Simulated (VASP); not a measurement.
# Sb7S (P4mm) in VASP: single point with PBE

Aim: the single point of Sb7S with PBE.

Program: VASP 6.6.1. These are calculated values, not measurements. Logs are shortened: lines on timing, memory, paths and dates and some standing lists are left out, and cuts for length are marked.

## Step 1: The cell of the first run

Symmetry: P4mm, No. 99, tetragonal system. Conventional cell: a = 6.842 Å, b = 6.842 Å, c = 5.800 Å, α = 90.00°, β = 90.00°, γ = 90.00°. Sb (site symmetry 2mm) has 6 Sb at 3.08 to 3.42 Å and 2 S at 3.50 Å within 4.1 Å. Sb (site symmetry 4mm) has 12 Sb at 3.42 to 4.60 Å within 4.6 Å. Within 3.7 Å of Sb (site symmetry m) lie 5 Sb at 2.82 to 3.39 Å and 1 S at 3.08 Å. S (site symmetry 4mm) has 12 Sb at 3.08 to 3.99 Å within 4.1 Å.

The cell was generated, and may not be a known phase.

## Step 2: Single point, PBE

INCAR

```
ALGO = Normal
EDIFF = 1E-6
ENCUT = 500
GGA = PE
GGA_COMPAT = F
ISIF = 2
ISMEAR = 0
LASPH = T
LCHARG = F
LREAL = F
LWAVE = F
NBANDS = 30
NELM = 120
PREC = Accurate
SIGMA = 0.2
```

KPOINTS

```
k-points
0
Gamma
  3 3 3
```

POSCAR

```
Sb7S
1.0
    6.8423425443      0.0000000000      0.0000000000
    0.0000000000      6.8423425443      0.0000000000
    0.0000000000      0.0000000000      5.7997791327
Sb S
7 1
Direct
    0.5000000000      0.0000000000      0.2928797691
    0.0000000000      0.5000000000      0.2928797691
    0.5000000000      0.5000000000      0.2947124363
    0.7083810927      0.0000000000      0.7630912695
    0.2916189073      0.0000000000      0.7630912695
    0.0000000000      0.7083810927      0.7630912695
    0.0000000000      0.2916189073      0.7630912695
    0.0000000000      0.0000000000      0.1676047775
```

Potentials or basis: VASP PAW PBE potentials, release 64 (Sb, S).

The run is started by

```bash
cat potpaw_PBE.64/Sb/POTCAR potpaw_PBE.64/S/POTCAR > POTCAR
mpirun -np 1 vasp_std > vasp.out
```

OUTCAR:

```text
EDIFF = 1E-6
   ENCUT = 500
   GGA = PE
   ISIF = 2
   ISMEAR = 0
   LASPH = T
   LREAL = F
   NELM = 120
   PREC = Accurate

 ion  position               nearest neighbor table
   1  0.500  0.000  0.293-   4 3.08   5 3.08   4 3.39   5 3.39   3 3.42   3 3.42
   2  0.000  0.500  0.293-   6 3.08   7 3.08   6 3.39   7 3.39   3 3.42   3 3.42
   3  0.500  0.500  0.295-   1 3.42   2 3.42   1 3.42   2 3.42
   4  0.708  0.000  0.763-   6 2.82   7 2.82   5 2.85   1 3.08   8 3.08   1 3.39
   5  0.292  0.000  0.763-   6 2.82   7 2.82   4 2.85   1 3.08   8 3.08   1 3.39
   6  0.000  0.708  0.763-   4 2.82   5 2.82   7 2.85   2 3.08   8 3.08   2 3.39
   7  0.000  0.292  0.763-   4 2.82   5 2.82   6 2.85   2 3.08   8 3.08   2 3.39
   8  0.000  0.000  0.168-   4 3.08   5 3.08   6 3.08   7 3.08

  LATTYP: Found a simple tetragonal cell.
 ALAT       =     6.8423425443
 C/A-ratio  =     0.8476306316

  Lattice vectors:

 A1 = (   6.8423425443,   0.0000000000,   0.0000000000)
 A2 = (   0.0000000000,   6.8423425443,   0.0000000000)
 A3 = (   0.0000000000,   0.0000000000,   5.7997791327)

Analysis of symmetry for initial positions (statically):
=====================================================================
 Subroutine PRICEL returns:
 Original cell was already a primitive cell.

 Routine SETGRP: Setting up the symmetry group for a
 simple tetragonal supercell.

 Subroutine GETGRP returns: Found  8 space group operations
 (whereof  8 operations were pure point group operations)
 out of a pool of 16 trial point group operations.

The static configuration has the point symmetry C_4v.

Analysis of symmetry for dynamics (positions and initial velocities):
=====================================================================
 Subroutine PRICEL returns:
 Original cell was already a primitive cell.

 Routine SETGRP: Setting up the symmetry group for a
 simple tetragonal supercell.

 Subroutine GETGRP returns: Found  8 space group operations
 (whereof  8 operations were pure point group operations)
 out of a pool of 16 trial point group operations.

The dynamic configuration has the point symmetry C_4v.

 Subroutine INISYM returns: Found  8 space group operations
 (whereof  8 operations are pure point group operations),
 and found     1 'primitive' translations

----------------------------------------------------------------------------------------
[... 91 lines left out ...]
   NFREE  =      0    steps in history (QN), initial steepest desc. (CG)
   ISIF   =      2    stress and relaxation
   ISYM   =      2    0-nonsym 1-usesym 2-fastsym
   POTIM  = 0.5000    time-step for ionic-motion
   TEBEG  =    0.0;   TEEND  =   0.0 temperature during run
   PSTRESS=    0.0 pullay stress
   NELECT =      41.0000    total number of electrons
   NUPDOWN=      -1.0000    fix difference up-down
   EMIN   =  10.00;   EMAX   =-10.00  energy-range for DOS
   EFERMI =   0.00;   METHOD = LEGACY
   ISMEAR =     0;   SIGMA  =   0.20  broadening in eV -4-tet -1-fermi 0-gaus
   EFERMI_NEDOS =   21; number of points for ismear=-14 and -15
   IALGO  =     38    algorithm
   IMIX   =      4    mixing-type and parameters
     AMIX     =   0.40;   BMIX     =  1.00
     AMIX_MAG =   1.60;   BMIX_MAG =  1.00
  volume/ion in A,a.u.               =      33.94       229.05
  Fermi-wavevector in a.u.,A,eV,Ry     =   0.871758  1.647383 10.339902  0.759961
  Thomas-Fermi vector in A             =   1.990911
   LORBIT       =      0    0 simple, 1 ext, 2 COOP (PROOUT), +10 PAW based schemes
   GGA     = PE    functional components
   LHFCALC =     F    Hartree Fock is set to
   AEXX    =    0.0000 exact exchange contribution
   IVDW    =     0    specifies the selected vdW correction
   LEPSILON=     F    determine dielectric tensor
   LRPA    =     F    only Hartree local field effects (RPA)
 non-spin polarized calculation
 Gauss-broadening in eV      SIGMA  =   0.20
  energy-cutoff  :      500.00
  volume of cell :      271.53
 maximum number of plane-waves:      6909
 NGX is ok and might be reduce to    50

 number of electron      40.9999993 magnetization

 Free energy of the ion-electron system (eV)
  ---------------------------------------------------
  ext. energy  EPLUGINS =         0.00000000
  ---------------------------------------------------
  free energy    TOTEN  =       -29.30930052 eV

  energy without entropy =      -29.17735878  energy(sigma->0) =      -29.24332965

 E-fermi :   5.0077     XC(G=0):  -8.7720

 val. band max:        4.9773364909   @ k =   0.3333   0.0000   0.3333
 cond. band min:       5.0224183659   @ k =   0.3333   0.0000   0.0000
 fundamental gap:      0.0450818750
 Fermi energy:         5.0076869039

 k-point     1 :       0.0000    0.0000    0.0000
  band No.  band energies     occupation
      1      -7.8423      2.00000
      2      -5.9798      2.00000
      3      -5.2227      2.00000
      4      -4.2023      2.00000
      5      -3.8239      2.00000
      6      -3.8239      2.00000
[... 187 lines left out ...]
     29       7.5938      0.00000
     30       7.9904      0.00000

------------------------ aborting loop because EDIFF is reached ----------------------------------------

  FORCE on cell =-STRESS in cart. coord.  units (eV):
  Direction    XX          YY          ZZ          XY          YZ          ZX
  --------------------------------------------------------------------------------------
  -------------------------------------------------------------------------------------
  Total        0.4996600      0.4996600     -0.8752653      0.0000000      0.0000000     -0.0000000
  in kB        2.9482487      2.9482487     -5.1645113      0.0000000      0.0000000     -0.0000000
  external PRESSURE =       0.2439954 kB  Pullay stress =       0.0000000 kB

 VOLUME and BASIS-vectors are now :
 -----------------------------------------------------------------------------
  energy-cutoff  :      500.00
  volume of cell :      271.53
      direct lattice vectors                 reciprocal lattice vectors
     6.842342544  0.000000000  0.000000000     0.146148778  0.000000000  0.000000000
     0.000000000  6.842342544  0.000000000     0.000000000  0.146148778  0.000000000
     0.000000000  0.000000000  5.799779133     0.000000000  0.000000000  0.172420359

 POSITION                                       TOTAL-FORCE (eV/Angst)
 -----------------------------------------------------------------------------------
      3.42117      0.00000      1.69864         0.000000      0.000000      0.000379
      0.00000      3.42117      1.69864         0.000000     -0.000000      0.000379
      3.42117      3.42117      1.70927         0.000000     -0.000000      0.012564
      4.84699      0.00000      4.42576        -0.025773      0.000000     -0.000957
      1.99536      0.00000      4.42576         0.025773      0.000000     -0.000957
      0.00000      4.84699      4.42576         0.000000     -0.025773     -0.000957
      0.00000      1.99536      4.42576         0.000000      0.025773     -0.000957
      0.00000      0.00000      0.97207         0.000000      0.000000     -0.009494
 -----------------------------------------------------------------------------------
    total drift:                               -0.000000      0.000000     -0.000887

  FREE ENERGIE OF THE ION-ELECTRON SYSTEM (eV)
  ---------------------------------------------------
  free  energy   TOTEN  =       -29.3093005176 eV

  energy  without entropy=      -29.1773587836  energy(sigma->0) =      -29.24332965
```

It took 47 s on 1 thread of Intel Xeon (Emerald Rapids), shared host; peak memory 0.31 GiB.

Results:

```yaml
Free_energy: -29.3093 eV
Pressure: 0.0 GPa
Largest_force: 0.026 eV/Å
Band_gap_on_the_k_mesh: zero (an odd number of electrons rules out a gap without spin polarisation)
```

Forces on the atoms (eV/Å):
```
Sb   0.000  0.000  0.000
Sb   0.000  0.000  0.000
Sb   0.000  0.000  0.013
Sb  -0.026  0.000 -0.001
Sb   0.026  0.000 -0.001
Sb   0.000 -0.026 -0.001
Sb   0.000  0.026 -0.001
S    0.000  0.000 -0.009
```

Caveat: the k points lie up to 0.36 Å⁻¹ apart, too coarse for converged energies and pressures of a metal; spin-orbit coupling is left out, which moves the levels of the heavy elements; an odd number of electrons without spin polarisation forces a metal; a magnetic or distorted state may lie lower.

The gap in the log of VASP goes by the Fermi energy; the results here count the filled bands.